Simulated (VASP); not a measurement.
# La2Fe2S2O3 (I4/mmm) in VASP: single point with PBE

Aim: the single point of La2Fe2S2O3 with PBE.

All numbers are computed with VASP 6.6.1; they aren't measurements. Logs are shortened: lines on timing, memory, paths and dates and some standing lists are left out, and cuts for length are marked.

## 1. The cell of the first run

Symmetry: I4/mmm, No. 139, tetragonal system. Conventional cell: a = 3.935 Å, b = 3.935 Å, c = 17.215 Å, α = 90.00°, β = 90.00°, γ = 90.00°. La (site symmetry 4mm) has 5 O at 2.36 to 3.01 Å and 4 S at 3.20 Å within 3.3 Å. Fe (site symmetry mmm) has 2 O at 1.97 Å and 4 S at 2.43 Å within 2.6 Å. S (site symmetry 4mm) has 4 Fe at 2.43 Å and 1 S at 2.85 Å and 4 O at 3.13 Å and 4 La at 3.20 Å within 3.3 Å. O (site symmetry -4m2) has 4 La at 2.36 Å and 4 O at 2.78 Å within 3.1 Å. O (site symmetry 4/mmm) has 4 Fe at 1.97 Å within 2.6 Å.

## 2. Single point, PBE

POSCAR reads:

```
La2Fe2S2O3
1.0
   -1.9676752286      1.9676752286      8.6072633246
    1.9676752286     -1.9676752286      8.6072633246
    1.9676752286      1.9676752286     -8.6072633246
La Fe S O
2 2 2 3
Direct
    0.1747403191      0.1747403191      0.0000000000
    0.8252596809      0.8252596809      0.0000000000
    0.5000000000      0.0000000000      0.5000000000
    0.0000000000      0.5000000000      0.5000000000
    0.4173064720      0.4173064720      0.0000000000
    0.5826935280      0.5826935280      0.0000000000
    0.7500000000      0.2500000000      0.5000000000
    0.2500000000      0.7500000000      0.5000000000
    0.0000000000      0.0000000000      0.0000000000
```

INCAR.step1 reads:

```
  PREC = Accurate
  ENCUT = 520
  EDIFF = 1E-7
  ISMEAR = 0
  SIGMA = 0.05
  LREAL = F
  LASPH = T
  NELM = 100
  ALGO = Normal
  ISIF = 2
  LWAVE = F
  LCHARG = T
  LMAXMIX = 6
  GGA = PE
  NBANDS = 44
```

KPOINTS.step1 reads:

```
regular mesh
0
Gamma
  10 10 10
```

INCAR.step2 reads:

```
  PREC = Accurate
  ENCUT = 520
  EDIFF = 1E-7
  ISMEAR = -5
  SIGMA = 0.05
  LREAL = F
  LASPH = T
  NELM = 100
  ALGO = Normal
  ISIF = 2
  LWAVE = F
  LCHARG = F
  LMAXMIX = 6
  GGA = PE
  LORBIT = 10
  NBANDS = 44
  NEDOS = 2001
  ICHARG = 11
```

KPOINTS.step2 reads:

```
regular mesh
0
Gamma
  15 15 15
```

Potentials or basis: VASP PAW PBE potentials, release 64 (La, Fe, S, O).

Launch:

```sh
$ cat potpaw_PBE.64/La/POTCAR potpaw_PBE.64/Fe/POTCAR potpaw_PBE.64/S/POTCAR potpaw_PBE.64/O/POTCAR > POTCAR
$ cp INCAR.step1 INCAR
$ cp KPOINTS.step1 KPOINTS
$ mpirun -np 1 vasp_std > vasp.out
$ cp INCAR.step2 INCAR
$ cp KPOINTS.step2 KPOINTS
$ mpirun -np 1 vasp_std > vasp.out
```

OUTCAR:

```text
PREC = Accurate
   ENCUT = 520
   EDIFF = 1E-7
   ISMEAR = -5
   LREAL = F
   LASPH = T
   NELM = 100
   ISIF = 2
   GGA = PE
   LORBIT = 10
   ICHARG = 11

 ion  position               nearest neighbor table
   1  0.175  0.175  0.000-   7 2.36   8 2.36   7 2.36   8 2.36   6 3.20   6 3.20   6 3.20   6 3.20

   2  0.825  0.825  0.000-   7 2.36   8 2.36   7 2.36   8 2.36   5 3.20   5 3.20   5 3.20   5 3.20

   3  0.500  0.000  0.500-   9 1.97   9 1.97   5 2.43   6 2.43   5 2.43   6 2.43   4 2.78   4 2.78
                             4 2.78   4 2.78
   4  0.000  0.500  0.500-   9 1.97   9 1.97   6 2.43   5 2.43   5 2.43   6 2.43   3 2.78   3 2.78
                             3 2.78   3 2.78
   5  0.417  0.417  0.000-   4 2.43   3 2.43   3 2.43   4 2.43   2 3.20   2 3.20   2 3.20   2 3.20

   6  0.583  0.583  0.000-   3 2.43   4 2.43   3 2.43   4 2.43   1 3.20   1 3.20   1 3.20   1 3.20

   7  0.750  0.250  0.500-   2 2.36   1 2.36   2 2.36   1 2.36
   8  0.250  0.750  0.500-   2 2.36   1 2.36   2 2.36   1 2.36
   9  0.000  0.000  0.000-   3 1.97   4 1.97   4 1.97   3 1.97

  LATTYP: Found a body centered tetragonal cell.
 ALAT       =     3.9353504572
 C/A-ratio  =     4.3743312918

  Lattice vectors:

 A1 = (  -1.9676752286,   1.9676752286,   8.6072633246)
 A2 = (   1.9676752286,  -1.9676752286,   8.6072633246)
 A3 = (   1.9676752286,   1.9676752286,  -8.6072633246)

Analysis of symmetry for initial positions (statically):
=====================================================================
 Subroutine PRICEL returns:
 Original cell was already a primitive cell.

 Routine SETGRP: Setting up the symmetry group for a
 body centered tetragonal supercell.

 Subroutine GETGRP returns: Found 16 space group operations
 (whereof 16 operations were pure point group operations)
 out of a pool of 16 trial point group operations.

The static configuration has the point symmetry D_4h.

Analysis of symmetry for dynamics (positions and initial velocities):
=====================================================================
 Subroutine PRICEL returns:
 Original cell was already a primitive cell.

 Routine SETGRP: Setting up the symmetry group for a
 body centered tetragonal supercell.

 Subroutine GETGRP returns: Found 16 space group operations
 (whereof 16 operations were pure point group operations)
 out of a pool of 16 trial point group operations.

The dynamic configuration has the point symmetry D_4h.

 Subroutine INISYM returns: Found 16 space group operations
 (whereof 16 operations are pure point group operations),
 and found     1 'primitive' translations

----------------------------------------------------------------------------------------

                                     Primitive cell

  volume of cell :     133.3005

  direct lattice vectors                    reciprocal lattice vectors
    -1.967675229  1.967675229  8.607263325     0.000000000  0.254106975  0.058090473
     1.967675229 -1.967675229  8.607263325     0.254106975  0.000000000  0.058090473
     1.967675229  1.967675229 -8.607263325     0.254106975  0.254106975  0.000000000

  length of vectors
     9.045909216  9.045909216  9.045909216     0.260662344  0.260662344  0.359361530

  position of ions in fractional coordinates (direct lattice)
     0.174740319  0.174740319  0.000000000
     0.825259681  0.825259681  0.000000000
     0.500000000  0.000000000  0.500000000
     0.000000000  0.500000000  0.500000000
     0.417306472  0.417306472  0.000000000
     0.582693528  0.582693528  0.000000000
     0.750000000  0.250000000  0.500000000
     0.250000000  0.750000000  0.500000000
     0.000000000  0.000000000  0.000000000

  ion indices of the primitive-cell ions
   primitive index   ion index
                 1           1
                 2           2
                 3           3
                 4           4
                 5           5
                 6           6
                 7           7
                 8           8
                 9           9

----------------------------------------------------------------------------------------

 KPOINTS: regular mesh

Automatic generation of k-mesh.
 Grid dimensions read from file:
 generate k-points for:   15   15   15

 Generating k-lattice:

  Cartesian coordinates                     Fractional coordinates (reciprocal lattice)
     0.000000000  0.016940465  0.003872698     0.066666667  0.000000000  0.000000000
     0.016940465  0.000000000  0.003872698     0.000000000  0.066666667  0.000000000
     0.016940465  0.016940465  0.000000000     0.000000000  0.000000000  0.066666667

  Length of vectors
     0.017377490  0.017377490  0.023957435

  Shift w.r.t. Gamma in fractional coordinates (k-lattice)
     0.000000000  0.000000000  0.000000000

 TETIRR: Found   4311 inequivalent tetrahedra from    20250

 Subroutine IBZKPT returns following result:
 ===========================================

 Found    288 irreducible k-points:

 Following reciprocal coordinates:
            Coordinates               Weight
  0.000000  0.000000  0.000000      1.000000
  0.066667 -0.000000  0.000000      8.000000
  0.133333  0.000000  0.000000      8.000000
  0.200000  0.000000  0.000000      8.000000
  0.266667  0.000000  0.000000      8.000000
  0.333333  0.000000  0.000000      8.000000
[... 16 lines left out ...]
  0.133333  0.133333  0.000000      8.000000
  0.200000  0.133333  0.000000     16.000000
 [... further k-points ...]
   k-points           NKPTS =    288   k-points in BZ     NKDIM =    288   number of bands    NBANDS=     44
   number of dos      NEDOS =   2001   number of ions     NIONS =      9
   total plane-waves  NPLWV = 343000
   dimension x,y,z NGX =    70 NGY =   70 NGZ =   70
   dimension x,y,z NGXF=   140 NGYF=  140 NGZF=  140
   ions per type =               2   2   2   3
   NGX,Y,Z   is equivalent  to a cutoff of  12.86, 12.86, 12.86 a.u.
   NGXF,Y,Z  is equivalent  to a cutoff of  25.73, 25.73, 25.73 a.u.
 SYSTEM =  unknown system
   PREC   = accura    normal or accurate (medium, high low for compatibility)
   ISTART =      0    job   : 0-new  1-cont  2-samecut
   ICHARG =     11    charge: 1-file 2-atom 10-const
   ISPIN  =      1    spin polarized calculation?
   LNONCOLLINEAR =      F non collinear calculations
   LSORBIT =      F    spin-orbit coupling
   LASPH  =      T    aspherical Exc in radial PAW
   ENCUT  =  520.0 eV  38.22 Ry    6.18 a.u.  16.82 16.82 16.82*2*pi/ulx,y,z
   NELM   =    100;   NELMIN=  2; NELMDL=  0     # of ELM steps
   EDIFF  = 0.1E-06   stopping-criterion for ELM
   LREAL  =      F    real-space projection
   EDIFFG = 0.1E-05   stopping-criterion for IOM
   NSW    =      0    number of steps for IOM
   IBRION =     -1    ionic relax: 0-MD 1-quasi-New 2-CG
   NFREE  =      0    steps in history (QN), initial steepest desc. (CG)
   ISIF   =      2    stress and relaxation
   ISYM   =      2    0-nonsym 1-usesym 2-fastsym
   POTIM  = 0.5000    time-step for ionic-motion
   TEBEG  =    0.0;   TEEND  =   0.0 temperature during run
   PSTRESS=    0.0 pullay stress
   NELECT =      68.0000    total number of electrons
   NUPDOWN=      -1.0000    fix difference up-down
   EMIN   =  10.00;   EMAX   =-10.00  energy-range for DOS
   EFERMI =   0.00;   METHOD = LEGACY
   ISMEAR =    -5;   SIGMA  =   0.05  broadening in eV -4-tet -1-fermi 0-gaus
   EFERMI_NEDOS =   21; number of points for ismear=-14 and -15
   IALGO  =     38    algorithm
   IMIX   =      4    mixing-type and parameters
     AMIX     =   0.40;   BMIX     =  1.00
     AMIX_MAG =   1.60;   BMIX_MAG =  1.00
  volume/ion in A,a.u.               =      14.81        99.95
  Fermi-wavevector in a.u.,A,eV,Ry     =   1.308079  2.471910 23.280514  1.711070
  Thomas-Fermi vector in A             =   2.438770
   LORBIT       =     10    0 simple, 1 ext, 2 COOP (PROOUT), +10 PAW based schemes
   GGA     = PE    functional components
   LHFCALC =     F    Hartree Fock is set to
   AEXX    =    0.0000 exact exchange contribution
   IVDW    =     0    specifies the selected vdW correction
   LEPSILON=     F    determine dielectric tensor
   LRPA    =     F    only Hartree local field effects (RPA)
 non-spin polarized calculation
 Fermi weights with tetrahedron method with Bloechl corrections
  energy-cutoff  :      520.00
  volume of cell :      133.30
 maximum number of plane-waves:      3649
 NGX is ok and might be reduce to    70

 number of electron      67.9999998 magnetization

 Free energy of the ion-electron system (eV)
  ---------------------------------------------------
  ext. energy  EPLUGINS =         0.00000000
  ---------------------------------------------------
  free energy    TOTEN  =       -66.32749805 eV

  energy without entropy =      -66.32749805  energy(sigma->0) =      -66.32749805

 E-fermi :   8.2270     XC(G=0): -11.1785

 val. band max:        8.2376218183   @ k =  -0.2667   0.3333   0.2000
 cond. band min:       8.2158823764   @ k =  -0.4000   0.4667   0.1333
 fundamental gap:     -0.0217394419
 Fermi energy:         8.2270479172

 k-point     1 :       0.0000    0.0000    0.0000
  band No.  band energies     occupation
      1     -23.8382      2.00000
      2     -23.6239      2.00000
      3     -11.9453      2.00000
      4     -11.1505      2.00000
      5      -9.6230      2.00000
      6      -7.6592      2.00000
[... 36 lines left out ...]
     43      11.3073      0.00000
     44      11.3121      0.00000

 k-point     2 :       0.0667   -0.0000    0.0000
  band No.  band energies     occupation
      1     -23.8332      2.00000
      2     -23.6234      2.00000
      3     -11.9329      2.00000
      4     -11.1547      2.00000
      5      -9.7046      2.00000
      6      -7.6578      2.00000
[... 36 lines left out ...]
     43      11.3102      0.00000
     44      11.3168      0.00000

 k-point     3 :       0.1333    0.0000    0.0000
  band No.  band energies     occupation
      1     -23.8186      2.00000
      2     -23.6222      2.00000
      3     -11.8973      2.00000
      4     -11.1672      2.00000
      5      -9.9136      2.00000
      6      -7.6296      2.00000
[... 36 lines left out ...]
     43      11.2753      0.00000
     44      11.3013      0.00000

 k-point     4 :       0.2000    0.0000    0.0000
  band No.  band energies     occupation
      1     -23.7961      2.00000
      2     -23.6215      2.00000
      3     -11.8439      2.00000
      4     -11.1856      2.00000
      5     -10.1831      2.00000
      6      -7.6160      2.00000
[... 882 lines left out ...]
     43      11.3033      0.00000
     44      11.3153      0.00000

 k-point    23 :       0.1333    0.1333    0.0000
  band No.  band energies     occupation
      1     -23.7998      2.00000
      2     -23.6198      2.00000
      3     -11.8474      2.00000
      4     -11.1909      2.00000
      5     -10.1219      2.00000
      6      -7.9014      2.00000
[... 36 lines left out ...]
     43      11.2428      0.00000
     44      11.3184      0.00000

 k-point    24 :       0.2000    0.1333    0.0000
  band No.  band energies     occupation
      1     -23.7781      2.00000
      2     -23.6182      2.00000
      3     -11.7940      2.00000
      4     -11.2134      2.00000
      5     -10.3363      2.00000
      6      -7.9236      2.00000
[... 36 lines left out ...]
     43      11.2019      0.00000
     44      11.3071      0.00000

 [... further k-points ...]

------------------------ aborting loop because EDIFF is reached ----------------------------------------

  FORCE on cell =-STRESS in cart. coord.  units (eV):
  Direction    XX          YY          ZZ          XY          YZ          ZX
  --------------------------------------------------------------------------------------
  -------------------------------------------------------------------------------------
  Total       -0.8330319     -0.8330319     -1.2906238      0.0000000     -0.0000000      0.0000000
  in kB      -10.0124487    -10.0124487    -15.5123760      0.0000000     -0.0000000      0.0000000
  external PRESSURE =     -11.8457578 kB  Pullay stress =       0.0000000 kB

 VOLUME and BASIS-vectors are now :
 -----------------------------------------------------------------------------
  energy-cutoff  :      520.00
  volume of cell :      133.30
      direct lattice vectors                 reciprocal lattice vectors
    -1.967675229  1.967675229  8.607263325     0.000000000  0.254106975  0.058090473
     1.967675229 -1.967675229  8.607263325     0.254106975  0.000000000  0.058090473
     1.967675229  1.967675229 -8.607263325     0.254106975  0.254106975  0.000000000

 POSITION                                       TOTAL-FORCE (eV/Angst)
 -----------------------------------------------------------------------------------
      0.00000      0.00000      3.00807        -0.000000     -0.000000      0.009144
      0.00000      0.00000     14.20645        -0.000000     -0.000000     -0.009144
      0.00000      1.96768      0.00000        -0.000000     -0.000000      0.000000
      1.96768      0.00000      0.00000        -0.000000     -0.000000      0.000000
      0.00000      0.00000      7.18373         0.000000      0.000000     -0.077710
      0.00000      0.00000     10.03079         0.000000      0.000000      0.077710
      0.00000      1.96768      4.30363        -0.000000     -0.000000      0.000000
      1.96768      0.00000      4.30363        -0.000000     -0.000000      0.000000
      0.00000      0.00000      0.00000        -0.000000     -0.000000      0.000000
 -----------------------------------------------------------------------------------
    total drift:                                0.000000      0.000000     -0.000000

  FREE ENERGIE OF THE ION-ELECTRON SYSTEM (eV)
  ---------------------------------------------------
  free  energy   TOTEN  =       -66.3274980468 eV

  energy  without entropy=      -66.3274980468  energy(sigma->0) =      -66.32749805

 total charge

# of ion       s       p       d       f       tot
--------------------------------------------------
    1        2.020   5.679   0.674   0.259   8.632
    2        2.020   5.679   0.674   0.259   8.632
    3        0.339   0.458   6.395   0.000   7.192
    4        0.339   0.458   6.395   0.000   7.192
    5        1.322   2.385   0.000   0.000   3.707
    6        1.322   2.385   0.000   0.000   3.707
    7        1.571   3.477   0.000   0.000   5.048
    8        1.571   3.477   0.000   0.000   5.048
    9        1.551   3.434   0.000   0.000   4.984
--------------------------------------------------
tot         12.053  27.433  14.138   0.518  54.143
```

Wall time 4 h (1 thread of Intel Xeon Platinum 8488C (Sapphire Rapids), shared host); peak memory 1.9 GiB.

Results:

```yaml
Valence_electrons_inside_the_program's_atomic_spheres: La 8.63; Fe 7.19; S 3.71; O 5.05, 4.98 (each value once)
```

Caveat: spin-orbit coupling is left out, which moves the levels of the heavy elements; the run has no spin polarisation; semilocal functionals often make such compounds metallic where correlation or magnetic order opens a gap, which also shifts bond lengths.
